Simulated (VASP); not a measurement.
Input of a VASP 6.6.1 run:

The input INCAR:

```
SYSTEM = Ga4N5
  PREC = Accurate
  ENCUT = 520
  EDIFF = 1E-6
  ISMEAR = 0
  SIGMA = 0.05
  LREAL = .FALSE.
  LASPH = .TRUE.
  NELM = 200
  ALGO = Normal
  ISIF = 2
  LWAVE = .FALSE.
  LCHARG = .FALSE.
  ISPIN = 2
  MAGMOM = 0 0 0 0 3 0 0 0 0
  LORBIT = 11
  LDIPOL = .TRUE.
  IDIPOL = 3
  DIPOL = 0.5 0.5 0.488
  GGA = PS
  NBANDS = 52
  GGA_COMPAT = .FALSE.
  NELMDL = -8
```

Contents of KPOINTS:

```
regular mesh
0
G
  9 9 1
  0 0 0
```

Contents of POSCAR:

```
Ga4N5
1.0
    3.1825784895      0.0000000000      0.0000000000
   -1.5912892448      2.7561938215      0.0000000000
    0.0000000000      0.0000000000     27.4179595787
N Ga
5 4
Direct
    0.3333333333      0.6666666666      0.3100157755
    0.6666666667      0.3333333334      0.4045783570
    0.3320189908      0.6660094954      0.4992273823
    0.6598777090      0.3299388545      0.5936221854
    0.0148845273      0.5074422636      0.6820384643
    0.6666666667      0.3333333334      0.3333515916
    0.3333333333      0.6666666666      0.4279141731
    0.6652968796      0.3326484398      0.5226538611
    0.3412973643      0.6706486822      0.6191887027
```

Potentials or basis: VASP PAW PBE potentials, release 64 (N, Ga_d).

The run is started by

```bash
$ cat potpaw_PBE.64/N/POTCAR potpaw_PBE.64/Ga_d/POTCAR > POTCAR
$ mpirun -np 1 vasp_std > vasp.out
```

**Question.** Predict the largest force.

**Answer.** 1.910 eV/Å.

**Question.** What does it give for the site moments?

**Answer.** N +0.00, -0.01, +0.01, +0.12, +1.39; Ga -0.00, +0.00, +0.02, +0.01 μB.

**Question.** Estimate the net moment.

**Answer.** 2.24 μB per cell.

Forces on the atoms (eV/Å):
```
N   -0.001  0.000  1.528
N   -0.001 -0.001  0.679
N    0.002  0.001  0.112
N   -0.007 -0.004  0.064
N    0.007  0.004  0.019
Ga   0.001  0.001 -1.910
Ga  -0.001  0.000 -0.352
Ga  -0.002 -0.001 -0.088
Ga   0.001  0.001 -0.052
```

Caveat: the PAW data sets were made with another functional, which shifts forces and pressure a little.

The PBEsol single point behind this (9 atoms in its input) needed 50 min of wall time on one MPI rank of virtual AMD Turin. The host was shared with other jobs, which can slow a run.
